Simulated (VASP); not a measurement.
# Ir (Fm-3m) in VASP: notebook, part 2 of 2

VASP 6.6.1.

**5. Relaxation of cell and atoms, r2SCAN**

This run uses another cell than the first one, of 14.15 Å³/atom.

POSCAR reads:

```
Ir
1.0
    0.0000000000      1.9197000000      1.9197000000
    1.9197000000      0.0000000000      1.9197000000
    1.9197000000      1.9197000000      0.0000000000
Ir
1
Direct
    0.0000000000      0.0000000000      0.0000000000
```

INCAR.step1 reads:

```
PREC     = Accurate       # precision mode
ENCUT    = 600            # plane-wave cutoff, eV
ISMEAR   = 0              # smearing method
SIGMA    = 0.1            # smearing width, eV
LREAL    = False          # projectors in reciprocal space
LASPH    = True           # aspherical terms in the spheres
NELM     = 100            # most SCF steps
GGA      = PE             # functional
ALGO     = Normal         # electronic algorithm
EDIFF    = 1E-4           # SCF threshold, eV
LWAVE    = True           # write WAVECAR
LCHARG   = False          # write CHGCAR
```

INCAR.step2 reads:

```
PREC     = Accurate       # precision mode
ENCUT    = 600            # plane-wave cutoff, eV
EDIFF    = 1E-6           # SCF threshold, eV
ISMEAR   = 0              # smearing method
SIGMA    = 0.1            # smearing width, eV
LREAL    = False          # projectors in reciprocal space
LASPH    = True           # aspherical terms in the spheres
NELM     = 100            # most SCF steps
ALGO     = Normal         # electronic algorithm
ISIF     = 3              # what is computed and relaxed
LWAVE    = False          # write WAVECAR
LCHARG   = False          # write CHGCAR
METAGGA  = R2SCAN         # meta-GGA
LMIXTAU  = True         
IBRION   = 2              # ionic algorithm
NSW      = 100            # ionic steps
EDIFFG   = -0.005         # ionic threshold
ISTART   = 1
```

KPOINTS reads:

```
Automatic mesh
0
Gamma
  18 18 18
```

Potentials or basis: VASP PAW PBE potentials, release 64 (Ir).

Started as:

```sh
$ cat potpaw_PBE.64/Ir/POTCAR > POTCAR
$ cp INCAR.step1 INCAR
$ mpirun -np 1 vasp_std > vasp.out
$ cp INCAR.step2 INCAR
$ mpirun -np 1 vasp_std > vasp.out
```

OUTCAR:

```text
PREC = Accurate
   ENCUT = 600
   EDIFF = 1E-6
   ISMEAR = 0
   LREAL = False
   LASPH = True
   NELM = 100
   ISIF = 3
   METAGGA = R2SCAN
   IBRION = 2
   NSW = 100
   EDIFFG = -0.005
   ISTART = 1

 ion  position               nearest neighbor table
   1  0.000  0.000  0.000-

  LATTYP: Found a face centered cubic cell.
 ALAT       =     3.8394000000

  Lattice vectors:

 A1 = (   0.0000000000,   1.9197000000,   1.9197000000)
 A2 = (   1.9197000000,   0.0000000000,   1.9197000000)
 A3 = (   1.9197000000,   1.9197000000,   0.0000000000)

Analysis of symmetry for initial positions (statically):
=====================================================================
 Subroutine PRICEL returns:
 Original cell was already a primitive cell.

 Routine SETGRP: Setting up the symmetry group for a
 face centered cubic supercell.
[... 208 lines left out ...]
 fundamental gap:      0.0207162658
 Fermi energy:         9.3487087671

 k-point     1 :       0.0000    0.0000    0.0000
  band No.  band energies     occupation
      1      -1.6590      2.00000
      2       5.6147      2.00000
      3       5.6147      2.00000
      4       5.6147      2.00000
      5       8.1065      2.00000
      6       8.1065      2.00000
      7      24.5111      0.00000
      8      30.0623      0.00000
[... 287 lines left out ...]
--------------------------------------- Ionic step        3  -------------------------------------------

 number of electron       9.0000000 magnetization

 Free energy of the ion-electron system (eV)
  ---------------------------------------------------
  ext. energy  EPLUGINS =         0.00000000
  ---------------------------------------------------
  free energy    TOTEN  =       -52.37028539 eV

  energy without entropy =      -52.36523811  energy(sigma->0) =      -52.36776175

 E-fermi :  10.0374     XC(G=0): -15.2549

 val. band max:       10.0258593802   @ k =   0.3333   0.1111   0.0556
 cond. band min:      10.0406410162   @ k =   0.5000   0.2222   0.1111
 fundamental gap:      0.0147816360
 Fermi energy:        10.0374354344

 k-point     1 :       0.0000    0.0000    0.0000
  band No.  band energies     occupation
      1      -1.4188      2.00000
      2       6.0582      2.00000
      3       6.0582      2.00000
      4       6.0582      2.00000
      5       8.7228      2.00000
      6       8.7228      2.00000
      7      25.1170      0.00000
      8      30.9161      0.00000
[... 281 lines left out ...]
  FREE ENERGIE OF THE ION-ELECTRON SYSTEM (eV)
  ---------------------------------------------------
  free  energy   TOTEN  =       -52.3702853869 eV

  energy  without entropy=      -52.3652381064  energy(sigma->0) =      -52.36776175

 reached required accuracy - stopping structural energy minimisation
```

OUTCAR.step1:

```text
PREC = Accurate
   ENCUT = 600
   ISMEAR = 0
   LREAL = False
   LASPH = True
   NELM = 100
[... 479 lines left out ...]

 POSITION                                       TOTAL-FORCE (eV/Angst)
 -----------------------------------------------------------------------------------
      0.00000      0.00000      0.00000         0.000000      0.000000      0.000000
 -----------------------------------------------------------------------------------
    total drift:                               -0.000000      0.000000     -0.000000

  FREE ENERGIE OF THE ION-ELECTRON SYSTEM (eV)
  ---------------------------------------------------
  free  energy   TOTEN  =        -8.8430955889 eV

  energy  without entropy=       -8.8379870042  energy(sigma->0) =       -8.84054130
```

Wall time 3.3 min (1 thread of Intel Xeon 8481C, shared host); peak memory 0.18 GiB.

What came out:

| Property | Result |
| --- | --- |
| Free energy | -52.3703 eV |
| Relaxed volume | 14.30 Å³/atom |
| Relaxed cell | a = 2.724 Å, b = 2.724 Å, c = 2.724 Å, α = 60.00°, β = 60.00°, γ = 60.00° |
| Space group after relaxing (to 0.1 Å) | Fm-3m (No. 225) |
| Energy gained by relaxing | 1.8 meV/atom |
| Ionic steps | 3 |
| Pressure after relaxing | 0.0 GPa |
| Band gap on the k mesh | zero (an odd number of electrons rules out a gap without spin polarisation) |

The path:
```csv
step,energy change (eV),largest force (eV/Å),pressure (GPa),volume (Å³)
1,0.0000,0.0000,4.00,14.15
2,0.0247,0.0000,-13.77,14.89
3,-0.0018,0.0000,-0.04,14.30
```

Final structure:
```
CELL_PARAMETERS angstrom
0.00000 1.92640 1.92640
1.92640 0.00000 1.92640
1.92640 1.92640 0.00000
ATOMIC_POSITIONS crystal
Ir 0.00000 0.00000 0.00000
```

Caveat: the PAW data sets were made with another functional, which shifts forces and pressure a little; spin-orbit coupling is left out, which moves the levels of the heavy elements. Zero-point motion and thermal expansion aren't in these numbers.

**6. The runs side by side**

| task | level | cell | k mesh | cutoff (eV) | gap on the mesh (eV) | pressure (GPa) |
| --- | --- | --- | --- | --- | --- | --- |
| single point | r2SCAN | a = 2.718 Å, angles 90.0, 60.0, 120.0°, 1 atom | 15 × 15 × 15 | 550 | none | 2.4 |
| single point | PBE | a = 2.718 Å, angles 60.0°, 1 atom | 18 × 18 × 18 | 500 | none | 8.1 |
| single point | r2SCAN+D4 | a = 2.718 Å, angles 60.0°, 1 atom | 18 × 18 × 18 | 550 | none | -0.2 |
| relaxation of cell and atoms | r2SCAN | relaxed from a = 2.715 Å, angles 60.0°, 1 atom | 18 × 18 × 18 | 600 | none | 0.0 |

Alike in all rows: potentials or basis VASP PAW PBE potentials, release 64 (Ir); no spin polarisation; smearing gaussian 0.1 eV.

Caveats: spin-orbit coupling is left out, which moves the levels of the heavy elements; the PAW data sets were made with another functional, which shifts forces and pressure a little (at least some runs); the cell stands under pressure (at least some runs).

Absolute energies hang on the potentials; compare differences alone.
